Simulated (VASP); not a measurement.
# GaP in VASP: a series of runs

Runs on GaP. Level: PBE+D3(BJ). Tasks: single point.

All numbers are computed with VASP 6.6.1; they aren't measurements. Logs are shortened: lines on timing, memory, paths and dates and some standing lists are left out, and cuts for length are marked.

## (1) The cell of the first run

The cell holds a slab with vacuum, 4 atoms: a = 3.881 Å, b = 3.881 Å, c = 18.294 Å, α = 90.00°, β = 90.00°, γ = 120.00°.

## (2) Single point, PBE+D3(BJ) (layers slid over each other)

Input file INCAR:

```
SYSTEM = GaP
  PREC = Accurate
  ENCUT = 400
  EDIFF = 1E-6
  ISMEAR = 0
  SIGMA = 0.05
  LREAL = .FALSE.
  LASPH = .TRUE.
  NELM = 120
  ALGO = Normal
  ISIF = 2
  LWAVE = .FALSE.
  LCHARG = .FALSE.
  LDIPOL = .TRUE.
  IDIPOL = 3
  DIPOL = 0.5 0.5 0.360
  GGA = PE
  IVDW = 12
  NBANDS = 26
  GGA_COMPAT = .FALSE.
  NELMDL = -8
```

Input file KPOINTS:

```
Automatic mesh
0
G
  9 9 1
  0 0 0
```

Input file POSCAR:

```
GaP
1.0
    3.8812079030      0.0000000000      0.0000000000
   -1.9406039515      3.3612246414      0.0000000000
    0.0000000000      0.0000000000     18.2936108563
Ga P
2 2
Direct
    0.3333333333      0.6666666667      0.2676784516
    0.2222222222      0.7777777778      0.4730400643
    0.6666666667      0.3333333333      0.2459875218
    0.5555555556      0.4444444444      0.4513491346
```

Potentials or basis: VASP PAW PBE potentials, release 64 (Ga_d, P).

Started as:

```console
$ cat potpaw_PBE.64/Ga_d/POTCAR potpaw_PBE.64/P/POTCAR > POTCAR
$ mpirun -np 1 vasp_std > vasp.out
```

OUTCAR:

```text
SYSTEM = GaP
   PREC = Accurate
   ENCUT = 400
   EDIFF = 1E-6
   ISMEAR = 0
   LREAL = .FALSE.
   LASPH = .TRUE.
   NELM = 120
   ISIF = 2
   GGA = PE
   IVDW = 12
   NELMDL = -8
 IVDW          = 12

 ion  position               nearest neighbor table
   1  0.333  0.667  0.268-   3 2.28   3 2.28   3 2.28
   2  0.222  0.778  0.473-   4 2.28   4 2.28   4 2.28
   3  0.667  0.333  0.246-   1 2.28   1 2.28   1 2.28
   4  0.556  0.444  0.451-   2 2.28   2 2.28   2 2.28

  LATTYP: Found a hexagonal cell.
 ALAT       =     3.8812079030
 C/A-ratio  =     4.7133808117

  Lattice vectors:

 A1 = (   3.8812079030,   0.0000000000,   0.0000000000)
 A2 = (  -1.9406039515,   3.3612246414,   0.0000000000)
 A3 = (   0.0000000000,   0.0000000000,  18.2936108563)

Analysis of symmetry for initial positions (statically):
=====================================================================
 Subroutine PRICEL returns:
 Original cell was already a primitive cell.

 Routine SETGRP: Setting up the symmetry group for a
 hexagonal supercell.

 Subroutine GETGRP returns: Found  2 space group operations
 (whereof  2 operations were pure point group operations)
 out of a pool of 24 trial point group operations.

The static configuration has the point symmetry C_1h.

Analysis of symmetry for dynamics (positions and initial velocities):
=====================================================================
 Subroutine PRICEL returns:
 Original cell was already a primitive cell.

 Routine SETGRP: Setting up the symmetry group for a
 hexagonal supercell.

 Subroutine GETGRP returns: Found  2 space group operations
 (whereof  2 operations were pure point group operations)
 out of a pool of 24 trial point group operations.

The dynamic configuration has the point symmetry C_1h.

 Subroutine INISYM returns: Found  2 space group operations
 (whereof  2 operations are pure point group operations),
 and found     1 'primitive' translations

----------------------------------------------------------------------------------------

                                     Primitive cell

  volume of cell :     238.6513

  direct lattice vectors                    reciprocal lattice vectors
     3.881207903  0.000000000  0.000000000     0.257651748  0.148755306  0.000000000
    -1.940603951  3.361224641  0.000000000     0.000000000  0.297510612  0.000000000
     0.000000000  0.000000000 18.293610856     0.000000000  0.000000000  0.054663894

  length of vectors
     3.881207903  3.881207903 18.293610856     0.297510612  0.297510612  0.054663894

  position of ions in fractional coordinates (direct lattice)
     0.333333333  0.666666667  0.267678452
     0.222222222  0.777777778  0.473040064
     0.666666667  0.333333333  0.245987522
     0.555555556  0.444444444  0.451349135

  ion indices of the primitive-cell ions
   primitive index   ion index
                 1           1
                 2           2
                 3           3
                 4           4

----------------------------------------------------------------------------------------

 KPOINTS: Automatic mesh

Automatic generation of k-mesh.
 Grid dimensions read from file:
 generate k-points for:    9    9    1

 Generating k-lattice:

  Cartesian coordinates                     Fractional coordinates (reciprocal lattice)
     0.028627972  0.016528367  0.000000000     0.111111111 -0.000000000  0.000000000
     0.000000000  0.033056735  0.000000000     0.000000000  0.111111111  0.000000000
     0.000000000  0.000000000  0.054663894     0.000000000  0.000000000  1.000000000

  Length of vectors
     0.033056735  0.033056735  0.054663894

  Shift w.r.t. Gamma in fractional coordinates (k-lattice)
     0.000000000  0.000000000  0.000000000

 Subroutine IBZKPT returns following result:
 ===========================================

 Found     25 irreducible k-points:

 Following reciprocal coordinates:
            Coordinates               Weight
  0.000000  0.000000  0.000000      1.000000
  0.111111  0.000000  0.000000      4.000000
 -0.111111  0.111111  0.000000      2.000000
  0.222222  0.000000  0.000000      4.000000
 -0.222222  0.222222  0.000000      2.000000
  0.333333  0.000000  0.000000      4.000000
[... 16 lines left out ...]
 -0.222222 -0.444444  0.000000      4.000000
  0.444444  0.333333  0.000000      4.000000
   k-points           NKPTS =     25   k-points in BZ     NKDIM =     25   number of bands    NBANDS=     26
   number of dos      NEDOS =    301   number of ions     NIONS =      4
   total plane-waves  NPLWV =  94080
   dimension x,y,z NGX =    28 NGY =   28 NGZ =  120
   dimension x,y,z NGXF=    56 NGYF=   56 NGZF=  240
   ions per type =               2   2
   NGX,Y,Z   is equivalent  to a cutoff of  11.99, 11.99, 10.91 a.u.
   NGXF,Y,Z  is equivalent  to a cutoff of  23.99, 23.99, 21.81 a.u.
 SYSTEM =  GaP
   PREC   = accura    normal or accurate (medium, high low for compatibility)
   ISTART =      0    job   : 0-new  1-cont  2-samecut
   ICHARG =      2    charge: 1-file 2-atom 10-const
   ISPIN  =      1    spin polarized calculation?
   LNONCOLLINEAR =      F non collinear calculations
   LSORBIT =      F    spin-orbit coupling
   LASPH  =      T    aspherical Exc in radial PAW
   ENCUT  =  400.0 eV  29.40 Ry    5.42 a.u.   6.33  6.33 29.83*2*pi/ulx,y,z
   NELM   =    120;   NELMIN=  2; NELMDL= -8     # of ELM steps
   EDIFF  = 0.1E-05   stopping-criterion for ELM
   LREAL  =      F    real-space projection
   EDIFFG = 0.1E-04   stopping-criterion for IOM
   NSW    =      0    number of steps for IOM
   IBRION =     -1    ionic relax: 0-MD 1-quasi-New 2-CG
   NFREE  =      0    steps in history (QN), initial steepest desc. (CG)
   ISIF   =      2    stress and relaxation
   ISYM   =      2    0-nonsym 1-usesym 2-fastsym
   POTIM  = 0.5000    time-step for ionic-motion
   TEBEG  =    0.0;   TEEND  =   0.0 temperature during run
   PSTRESS=    0.0 pullay stress
   NELECT =      36.0000    total number of electrons
   NUPDOWN=      -1.0000    fix difference up-down
   EMIN   =  10.00;   EMAX   =-10.00  energy-range for DOS
   EFERMI =   0.00;   METHOD = LEGACY
   ISMEAR =     0;   SIGMA  =   0.05  broadening in eV -4-tet -1-fermi 0-gaus
   EFERMI_NEDOS =   21; number of points for ismear=-14 and -15
   IALGO  =     38    algorithm
   IMIX   =      4    mixing-type and parameters
     AMIX     =   0.40;   BMIX     =  1.00
     AMIX_MAG =   1.60;   BMIX_MAG =  1.00
  volume/ion in A,a.u.               =      59.66       402.62
  Fermi-wavevector in a.u.,A,eV,Ry     =   0.871474  1.646847 10.333172  0.759467
  Thomas-Fermi vector in A             =   1.990587
   LORBIT       =      0    0 simple, 1 ext, 2 COOP (PROOUT), +10 PAW based schemes
   GGA     = PE    functional components
   LHFCALC =     F    Hartree Fock is set to
   AEXX    =    0.0000 exact exchange contribution
   IVDW    =    12    specifies the selected vdW correction
   LEPSILON=     F    determine dielectric tensor
   LRPA    =     F    only Hartree local field effects (RPA)
 non-spin polarized calculation
 Gauss-broadening in eV      SIGMA  =   0.05
  energy-cutoff  :      400.00
  volume of cell :      238.65
 maximum number of plane-waves:      4367
 NGX is ok and might be reduce to    28
   NGX = 13   NGY = 13   NGZ = 59

 number of electron      35.9999990 magnetization

 dipolmoment           0.000000      0.000000     -0.112386 electrons x Angstroem

 Free energy of the ion-electron system (eV)
  ---------------------------------------------------
  ext. energy  EPLUGINS =         0.00000000
  ---------------------------------------------------
  free energy    TOTEN  =       -16.41559484 eV

  energy without entropy =      -16.41559484  energy(sigma->0) =      -16.41559484

 E-fermi :  -1.3417     XC(G=0):  -4.2051

 val. band max:       -1.5538418735   @ k =   0.3333   0.3333   0.0000
 cond. band min:      -0.8021795164   @ k =   0.0000   0.0000   0.0000
 fundamental gap:      0.7516623571
 Fermi energy:        -1.3416532910

 k-point     1 :       0.0000    0.0000    0.0000
  band No.  band energies     occupation
      1     -17.0607      2.00000
      2     -16.9323      2.00000
      3     -16.9284      2.00000
      4     -16.8716      2.00000
      5     -16.8645      2.00000
      6     -16.2760      2.00000
[... 18 lines left out ...]
     25       3.1080      0.00000
     26       3.1555      0.00000

 k-point     2 :       0.1111    0.0000    0.0000
  band No.  band energies     occupation
      1     -17.0541      2.00000
      2     -16.9334      2.00000
      3     -16.9265      2.00000
      4     -16.8729      2.00000
      5     -16.8633      2.00000
      6     -16.2693      2.00000
[... 18 lines left out ...]
     25       3.1646      0.00000
     26       3.3742      0.00000

 k-point     3 :      -0.1111    0.1111    0.0000
  band No.  band energies     occupation
      1     -17.0546      2.00000
      2     -16.9352      2.00000
      3     -16.9241      2.00000
      4     -16.8698      2.00000
      5     -16.8665      2.00000
      6     -16.2692      2.00000
[... 18 lines left out ...]
     25       3.2174      0.00000
     26       3.3185      0.00000

 k-point     4 :       0.2222    0.0000    0.0000
  band No.  band energies     occupation
      1     -17.0402      2.00000
      2     -16.9401      2.00000
      3     -16.9177      2.00000
      4     -16.8771      2.00000
      5     -16.8576      2.00000
      6     -16.2551      2.00000
[... 18 lines left out ...]
     25       3.9582      0.00000
     26       4.0756      0.00000
[... 496 lines left out ...]
      1     -17.0093      2.00000
      2     -16.9515      2.00000
      3     -16.9111      2.00000
      4     -16.8816      2.00000
      5     -16.8451      2.00000
      6     -16.2218      2.00000
[... 18 lines left out ...]
     25       5.0032      0.00000
     26       5.2590      0.00000

 k-point    23 :      -0.2222   -0.4444    0.0000
  band No.  band energies     occupation
      1     -17.0104      2.00000
      2     -16.9515      2.00000
      3     -16.9104      2.00000
      4     -16.8801      2.00000
      5     -16.8462      2.00000
      6     -16.2215      2.00000
[... 18 lines left out ...]
     25       4.9971      0.00000
     26       5.3215      0.00000

 k-point    24 :       0.4444    0.3333    0.0000
  band No.  band energies     occupation
      1     -17.0130      2.00000
      2     -16.9497      2.00000
      3     -16.9099      2.00000
      4     -16.8781      2.00000
      5     -16.8481      2.00000
      6     -16.2208      2.00000
[... 18 lines left out ...]
     25       4.8110      0.00000
     26       5.3933      0.00000

 [... further k-points ...]

------------------------ aborting loop because EDIFF is reached ----------------------------------------

 vacuum level on the upper side and lower side of the slab       (xc-potential included)        -0.770         0.683

 Edisp (eV)   -0.74820

 E8    (eV) :    -0.3285

  FORCE on cell =-STRESS in cart. coord.  units (eV):
  Direction    XX          YY          ZZ          XY          YZ          ZX
  --------------------------------------------------------------------------------------
  -------------------------------------------------------------------------------------
  Total      -0.36847    -0.38720     0.50060    -0.01622     0.35387    -0.61292
  in kB      -2.47370    -2.59945     3.36076    -0.10890     2.37568    -4.11480
  external pressure =       -0.57 kB  Pullay stress =        0.00 kB

 VOLUME and BASIS-vectors are now :
 -----------------------------------------------------------------------------
  energy-cutoff  :      400.00
  volume of cell :      238.65
      direct lattice vectors                 reciprocal lattice vectors
     3.881207903  0.000000000  0.000000000     0.257651748  0.148755306  0.000000000
    -1.940603951  3.361224641  0.000000000     0.000000000  0.297510612  0.000000000
     0.000000000  0.000000000 18.293610856     0.000000000  0.000000000  0.054663894

 POSITION                                       TOTAL-FORCE (eV/Angst)
 -----------------------------------------------------------------------------------
     -0.00000      2.24082      4.89681        -0.010938      0.006315      0.019142
     -0.64687      2.61429      8.65361         0.073336     -0.042341      0.115520
      1.94060      1.12041      4.50000         0.180454     -0.104185     -0.169729
      1.29374      1.49388      8.25681        -0.242852      0.140211      0.035067
 -----------------------------------------------------------------------------------
    total drift:                                0.000383     -0.000222     -0.000744

  FREE ENERGIE OF THE ION-ELECTRON SYSTEM (eV)
  ---------------------------------------------------
  free  energy   TOTEN  =       -17.1637930811 eV

  energy  without entropy=      -17.1637930811  energy(sigma->0) =      -17.16379308

 vacuum level on the upper side and lower side of the slab         2.503         4.062
```

Wall time 2.5 min (1 thread of AMD EPYC 7R43 (Zen 3), shared host); peak memory 0.3 GiB.

What came out:

| Property | Result |
| --- | --- |
| Free energy | -17.1638 eV |
| Largest force | 0.283 eV/Å |
| Band gap on the k mesh | 0.75 eV (least direct gap 0.84 eV) |
| Dispersion energy per atom | -0.187 eV |

Forces in eV/Å, atoms in the order of the input:
```
Ga  -0.011  0.006  0.019
Ga   0.073 -0.042  0.116
P    0.180 -0.104 -0.170
P   -0.243  0.140  0.035
```

Levels at points of the mesh, in eV from the valence-band top:
```tsv
k point	band 14	band 15	band 16	band 17	band 18	band 19	band 20	band 21	band 22	band 23
(0.00, 0.00, 0.00)	-2.03	-1.44	-1.44	-0.62	-0.61	0.75	1.62	2.93	3.85	3.88
```

Caveat: the cell differs from its parent crystal (layers slid over each other).

(Continued in part 2 of 3.)
